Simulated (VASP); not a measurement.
# Mo (Im-3m) in VASP: single point with PBE

Aim: the single point of Mo with PBE.

Program: VASP 6.6.1. These are calculated values, not measurements. Logs are shortened: lines on timing, memory, paths and dates and some standing lists are left out, and cuts for length are marked.

## 1. The cell of the first run

It takes space group Im-3m (No. 229, cubic). Conventional cell: a = 3.178 Å, b = 3.178 Å, c = 3.178 Å, α = 90.00°, β = 90.00°, γ = 90.00°. Mo (site symmetry m-3m) has 14 Mo at 2.75 to 3.18 Å within 3.6 Å.

## 2. Single point, PBE

The input, INCAR:

```
  PREC = Accurate
  ENCUT = 500
  EDIFF = 1E-6
  ISMEAR = -1
  SIGMA = 0.5
  LREAL = F
  LASPH = T
  NELM = 120
  ALGO = Normal
  ISIF = 2
  LWAVE = F
  LCHARG = F
  GGA = PE
  NBANDS = 13
  GGA_COMPAT = F
```

The input, KPOINTS:

```
regular mesh
0
Gamma
  17 17 17
```

The input, POSCAR:

```
Mo
1.0
   -1.5891404418      1.5891404418      1.5891404418
    1.5891404418     -1.5891404418      1.5891404418
    1.5891404418      1.5891404418     -1.5891404418
Mo
1
Direct
    0.0000000000      0.0000000000      0.0000000000
```

Potentials or basis: VASP PAW PBE potentials, release 64 (Mo_sv).

On the command line:

```
$ cat potpaw_PBE.64/Mo_sv/POTCAR > POTCAR
$ mpirun -np 1 vasp_std > vasp.out
```

OUTCAR:

```text
PREC = Accurate
   ENCUT = 500
   EDIFF = 1E-6
   ISMEAR = -1
   LREAL = F
   LASPH = T
   NELM = 120
   ISIF = 2
   GGA = PE

 ion  position               nearest neighbor table
   1  0.000  0.000  0.000-

  LATTYP: Found a body centered cubic cell.
 ALAT       =     3.1782808836

  Lattice vectors:

 A1 = (  -1.5891404418,   1.5891404418,   1.5891404418)
 A2 = (   1.5891404418,  -1.5891404418,   1.5891404418)
 A3 = (   1.5891404418,   1.5891404418,  -1.5891404418)

Analysis of symmetry for initial positions (statically):
=====================================================================
 Subroutine PRICEL returns:
 Original cell was already a primitive cell.

 Routine SETGRP: Setting up the symmetry group for a
 body centered cubic supercell.

 Subroutine GETGRP returns: Found 48 space group operations
 (whereof 48 operations were pure point group operations)
 out of a pool of 48 trial point group operations.

The static configuration has the point symmetry O_h .

Analysis of symmetry for dynamics (positions and initial velocities):
=====================================================================
 Subroutine PRICEL returns:
 Original cell was already a primitive cell.

 Routine SETGRP: Setting up the symmetry group for a
 body centered cubic supercell.

 Subroutine GETGRP returns: Found 48 space group operations
 (whereof 48 operations were pure point group operations)
 out of a pool of 48 trial point group operations.

The dynamic configuration has the point symmetry O_h .

 Subroutine INISYM returns: Found 48 space group operations
 (whereof 48 operations are pure point group operations),
 and found     1 'primitive' translations

----------------------------------------------------------------------------------------

                                     Primitive cell

  volume of cell :      16.0527

  direct lattice vectors                    reciprocal lattice vectors
    -1.589140442  1.589140442  1.589140442     0.000000000  0.314635502  0.314635502
     1.589140442 -1.589140442  1.589140442     0.314635502  0.000000000  0.314635502
     1.589140442  1.589140442 -1.589140442     0.314635502  0.314635502  0.000000000

  length of vectors
     2.752471986  2.752471986  2.752471986     0.444961794  0.444961794  0.444961794

  position of ions in fractional coordinates (direct lattice)
     0.000000000  0.000000000  0.000000000

  ion indices of the primitive-cell ions
   primitive index   ion index
                 1           1

[... 77 lines left out ...]
   ISIF   =      2    stress and relaxation
   ISYM   =      2    0-nonsym 1-usesym 2-fastsym
   POTIM  = 0.5000    time-step for ionic-motion
   TEBEG  =    0.0;   TEEND  =   0.0 temperature during run
   PSTRESS=    0.0 pullay stress
   NELECT =      14.0000    total number of electrons
   NUPDOWN=      -1.0000    fix difference up-down
   EMIN   =  10.00;   EMAX   =-10.00  energy-range for DOS
   EFERMI =   0.00;   METHOD = LEGACY
   ISMEAR =    -1;   SIGMA  =   0.50  broadening in eV -4-tet -1-fermi 0-gaus
   EFERMI_NEDOS =   21; number of points for ismear=-14 and -15
   IALGO  =     38    algorithm
   IMIX   =      4    mixing-type and parameters
     AMIX     =   0.40;   BMIX     =  1.00
     AMIX_MAG =   1.60;   BMIX_MAG =  1.00
  volume/ion in A,a.u.               =      16.05       108.33
  Fermi-wavevector in a.u.,A,eV,Ry     =   1.564115  2.955748 33.286033  2.446454
  Thomas-Fermi vector in A             =   2.666786
   LORBIT       =      0    0 simple, 1 ext, 2 COOP (PROOUT), +10 PAW based schemes
   GGA     = PE    functional components
   LHFCALC =     F    Hartree Fock is set to
   AEXX    =    0.0000 exact exchange contribution
   IVDW    =     0    specifies the selected vdW correction
   LEPSILON=     F    determine dielectric tensor
   LRPA    =     F    only Hartree local field effects (RPA)
 non-spin polarized calculation
  energy-cutoff  :      500.00
  volume of cell :       16.05
 maximum number of plane-waves:       420
   NGX =  9   NGY =  9   NGZ =  9

 number of electron      14.0000006 magnetization

 Free energy of the ion-electron system (eV)
  ---------------------------------------------------
  ext. energy  EPLUGINS =         0.00000000
  ---------------------------------------------------
  free energy    TOTEN  =       -11.26006670 eV

  energy without entropy =      -10.50899566  energy(sigma->0) =      -10.88453118

 E-fermi :  12.0826     XC(G=0): -13.2298

 val. band max:       12.0615078625   @ k =  -0.1765   0.1765   0.0588
 cond. band min:      12.0988663471   @ k =  -0.4118   0.4118   0.0588
 fundamental gap:      0.0373584846
 Fermi energy:        12.0826137259

 k-point     1 :       0.0000    0.0000    0.0000
  band No.  band energies     occupation
      1     -49.0146      2.00000
      2     -22.3472      2.00000
      3     -22.3472      2.00000
      4     -22.3472      2.00000
      5       5.0263      2.00000
      6      10.9016      1.82779
      7      10.9016      1.82779
      8      10.9016      1.82779
      9      13.8341      0.05845
     10      13.8341      0.05845
     11      26.9556      0.00000
     12      26.9556      0.00000
     13      26.9556      0.00000
[... 354 lines left out ...]
  band No.  band energies     occupation
      1     -48.8539      2.00000
      2     -23.1773      2.00000
      3     -22.6232      2.00000
      4     -22.4334      2.00000
      5       7.7714      1.99964
      6       9.7181      1.98249
      7      10.0213      1.96811
      8      13.0235      0.26435
      9      14.3572      0.02093
     10      14.8168      0.00840
     11      26.7445      0.00000
     12      27.7183      0.00000
     13      30.5511      0.00000

 [... further k-points ...]

------------------------ aborting loop because EDIFF is reached ----------------------------------------

  FORCE on cell =-STRESS in cart. coord.  units (eV):
  Direction    XX          YY          ZZ          XY          YZ          ZX
  --------------------------------------------------------------------------------------
  -------------------------------------------------------------------------------------
  Total        0.0485279      0.0485279      0.0485279      0.0000000      0.0000000      0.0000000
  in kB        4.8434532      4.8434532      4.8434532      0.0000000      0.0000000      0.0000000
  external PRESSURE =       4.8434532 kB  Pullay stress =       0.0000000 kB

 VOLUME and BASIS-vectors are now :
 -----------------------------------------------------------------------------
  energy-cutoff  :      500.00
  volume of cell :       16.05
      direct lattice vectors                 reciprocal lattice vectors
    -1.589140442  1.589140442  1.589140442     0.000000000  0.314635502  0.314635502
     1.589140442 -1.589140442  1.589140442     0.314635502  0.000000000  0.314635502
     1.589140442  1.589140442 -1.589140442     0.314635502  0.314635502  0.000000000

 POSITION                                       TOTAL-FORCE (eV/Angst)
 -----------------------------------------------------------------------------------
      0.00000      0.00000      0.00000        -0.000000     -0.000000     -0.000000
 -----------------------------------------------------------------------------------
    total drift:                                0.000000     -0.000000      0.000000

  FREE ENERGIE OF THE ION-ELECTRON SYSTEM (eV)
  ---------------------------------------------------
  free  energy   TOTEN  =       -11.2600667023 eV

  energy  without entropy=      -10.5089956607  energy(sigma->0) =      -10.88453118
```

OSZICAR:

```text
N       E                     dE             d eps       ncg     rms          rms(c)
DAV:   1     0.893945446238E+02    0.89395E+02   -0.78214E+03  4372   0.107E+03
DAV:   2    -0.107757569853E+02   -0.10017E+03   -0.96548E+02  4925   0.305E+02
DAV:   3    -0.118866081040E+02   -0.11109E+01   -0.11076E+01  4790   0.321E+01
DAV:   4    -0.118892120431E+02   -0.26039E-02   -0.26038E-02  4855   0.188E+00
DAV:   5    -0.118892289609E+02   -0.16918E-04   -0.16918E-04  4825   0.135E-01    0.138E+01
DAV:   6    -0.113339619009E+02    0.55527E+00   -0.71298E-01  4380   0.102E+01    0.378E+00
DAV:   7    -0.112633057183E+02    0.70656E-01   -0.13142E-01  4780   0.416E+00    0.778E-01
DAV:   8    -0.112599967084E+02    0.33090E-02   -0.40248E-03  4425   0.808E-01    0.146E-01
DAV:   9    -0.112600568720E+02   -0.60164E-04   -0.11290E-04  4985   0.132E-01    0.670E-02
DAV:  10    -0.112600662784E+02   -0.94064E-05   -0.13202E-05  4435   0.421E-02    0.535E-03
DAV:  11    -0.112600667023E+02   -0.42394E-06   -0.99845E-08  2480   0.338E-03
   1 F= -.11260067E+02 E0= -.10884531E+02  d E =-.751071E+00
```

Run time: 9.2 s. Hardware: 1 thread of Intel Xeon 6975P-C (Granite Rapids), shared host; peak memory 0.14 GiB.

What came out:

| Quantity | Value |
| --- | --- |
| Free energy | -11.2601 eV |
| Pressure | 0.5 GPa |
| Band gap on the k mesh | zero (bands 7 and 8 overlap by 4.94 eV) |

Levels at points of the mesh, in eV from the Fermi level:
```tsv
k point	band 4	band 5	band 6	band 7	band 8	band 9	band 10	band 11
(0.00, 0.00, 0.00)	-34.43	-7.06	-1.18	-1.18	-1.18	1.75	1.75	14.87
```

Caveat: so wide a smearing shifts energies and pressures.

The gap in the log of VASP goes by the Fermi energy; the results here count the filled bands.